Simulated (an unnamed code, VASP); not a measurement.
BaS: VASP beside the unnamed code

POSCAR

```
BaS
1.0
    0.0000000000      3.5623485945      3.5194117709
    3.5623485945      0.0000000000      3.5194117709
    3.5623485945      3.5623485945      0.0000000000
Ba S
1 1
Direct
    0.0000000000      0.0000000000      0.0000000000
    0.2500000000      0.2500000000      0.2500000000
```

File INCAR.step1:

```
PREC = Accurate
ENCUT = 550
ISMEAR = 0
SIGMA = 0.01
LREAL = F
LASPH = T
NELM = 120
NBANDS = 15
GGA = PE
ALGO = Normal
EDIFF = 1E-5
LWAVE = T
LCHARG = F
GGA_COMPAT = F
```

The input INCAR.step2:

```
PREC = Accurate
ENCUT = 550
EDIFF = 1E-6
ISMEAR = 0
SIGMA = 0.01
LREAL = F
LASPH = T
NELM = 120
ALGO = Normal
ISIF = 2
LWAVE = F
LCHARG = F
METAGGA = R2SCAN
LMIXTAU = T
NBANDS = 15
ISTART = 1
GGA_COMPAT = F
```

The input KPOINTS:

```
Automatic mesh
0
Gamma
  6 6 6
```

Input for the unnamed code:

```yaml
crystal:
  lattice:
    - [0.0, 3.5623485945, 3.5194117709]
    - [3.5623485945, 0.0, 3.5194117709]
    - [3.5623485945, 3.5623485945, 0.0]
  atoms:
    - { symbol: Ba, position: [0.0, 0.0, 0.0] }
    - { symbol: S, position: [0.25, 0.25, 0.25] }
kpoints:
  mp_grid: { grid: [6, 6, 6] }
  band_path:
    path:
      - [0.0, 0.0, 0.0]
      - [-0.5, -0.5, 0.0]
      - [-0.375, -0.375, 0.25]
      - [-0.375, 0.0, 0.375]
      - [0.0, 0.0, 0.5]
      - [-0.5, -0.25, 0.25]
      - [0.25, -0.25, -0.5]
    npoints: 1
hamiltonian:
  xc: r2scan
scf:
  occupations: { method: fixed }
  n_extra_bands: 4
output:
  forces: true
  stress: true
  eigenvalues: true
```

Change from the starting cell: biaxial_xy strain +1.2%.

Alike in both runs: task single point; functional r2SCAN; k mesh 6 × 6 × 6; no spin polarisation.

|  | VASP | unnamed code |
| --- | --- | --- |
| version | VASP 6.6.1 | unnamed code |
| potentials or method | VASP PAW PBE potentials, release 64 (Ba_sv, S) | plane waves, PAW |
| plane-wave cutoff (eV) | 550 | 500 |
| occupations | gaussian, width 0.01 eV | fixed |
| valence electrons in the cell | 16 | 16 |

|  | VASP | unnamed code | unnamed code less VASP |
| --- | --- | --- | --- |
| gap on the k mesh at the Fermi level (eV) | 3.04 | 3.03 | -0.012 |
| pressure (GPa) | -0.3 | -0.7 | -0.37 |

VASP's potentials were made for PBE, not for r2SCAN.

Neither program's run includes spin-orbit coupling.

How long it took:

|  | VASP | unnamed code |
| --- | --- | --- |
| wall time | not given | 8.4 s |
| run on | 1 core | 4 threads |
| processor | Intel Xeon Platinum 8488C (Sapphire Rapids) | not recorded |
| launch command | `mpirun -np 1 vasp_std > vasp.out` | `dft run input.yaml --threads 4 --pin off --max-ram 3686MiB --backend cpu --events-out ev --progress --plain --runs-dir out` |

Each time is that of a single run on a host shared with other jobs, which can slow it. A time includes anything else that the run computed. The unnamed code was a development build.
